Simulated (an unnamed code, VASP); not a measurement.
**CuAu: VASP beside the unnamed code**

```
Cu Au
1.0
     2.80000    0.00000    0.00000
     0.00000    2.80000    0.00000
     0.00000    0.00000    3.67000
Cu Au
1 1
Direct
  0.50000 0.50000 0.50000
  0.00000 0.00000 0.00000
```

Alike in both runs: task electric field gradients; functional PBEsol; k mesh 13 × 13 × 10; occupations fermi-dirac, width 0.05 eV; no spin polarisation.

|  | VASP | unnamed code |
| --- | --- | --- |
| version | VASP 6.6.1 | unnamed code |
| potentials or method | VASP PAW PBE potentials, release 64 (Cu_sv_GW, Au_sv_GW) | PAW with the unnamed code's default frozen-core files, scalar-relativistic |
| plane-wave cutoff (eV) | 610 | 420 |
| valence electrons in the cell | 38 | 38 |

|  | VASP | unnamed code | unnamed code less VASP |
| --- | --- | --- | --- |
| size of Vzz on the site where it differs most (V/Å²) | 65.3 | 52.1 | -13.17 |

VASP's potentials were made for PBE, not for PBEsol. The functional is the same, so the differences come from potentials, cutoffs and numerics.

Spin-orbit coupling is off throughout.

Time and hardware:

- unnamed code: 5 s of wall time on 1 thread of an Intel Xeon 6975P-C (Granite Rapids), started by `dft run input.yaml --threads 1 --pin off --max-ram 2048MiB --backend cpu --events-out ev --progress --plain --runs-dir out`.

Each run was timed once on a shared host, so it is rough. A time includes anything else that the run computed. The unnamed code was a development build. These times show the scale of the cost.
